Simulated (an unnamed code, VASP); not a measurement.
## Pb in VASP and in the unnamed code

```xyz
2
Lattice="-0.1032 3.3874 3.3874 3.3874 -0.1032 3.3874 3.3874 3.3874 -0.1032" Properties=species:S:1:pos:R:3 pbc="T T T"
Pb    0.0000    0.0000    0.0000
Pb    1.6679    1.6679    1.6679
```

Change from the starting cell: equal xy, yz and zx shear strains of -3 %.

Alike in both runs: task single point; functional LDA; k mesh 8 × 8 × 8; occupations fermi-dirac, width 0.05 eV; no spin polarisation.

|  | VASP | unnamed code |
| --- | --- | --- |
| version | VASP 6.6.1 | unnamed code |
| potentials or method | VASP PAW LDA potentials, release 64 (Pb_d), cutoff 520 eV | all-electron LAPW, scalar-relativistic |

VASP gave:

| Property | Result |
| --- | --- |
| pressure (GPa) | -0.6 |
| traceless stress, the component that is largest in VASP (GPa) | 1.11 |
| rms of the force components (eV/Å) | 0.223 |

**Question.** What did the unnamed code give for the same quantities?

**Answer.** Pressure (GPa): -0.6; traceless stress, the component that is largest in VASP (GPa): 1.09; rms of the force components (eV/Å): 0.220.

LDA's correlation is that of Perdew and Zunger in VASP and of Perdew and Wang (1992) in the unnamed code. Atom by atom the forces differ by 0.003 eV/Å (rms over components). The unnamed code ran all-electron here, and VASP with PAW potentials.

Spin-orbit coupling is off throughout.

Run times:

- unnamed code: 42 s of wall time on 1 thread of an Intel Xeon Platinum 8488C (Sapphire Rapids), started by `dft run input.yaml --threads 1 --pin off --max-ram 3072MiB --backend cpu --events-out ev --progress --plain --runs-dir out`.

Each run was timed once on a host shared with other jobs, which can slow it. A run may also have computed things that aren't shown. The unnamed code was a development build.
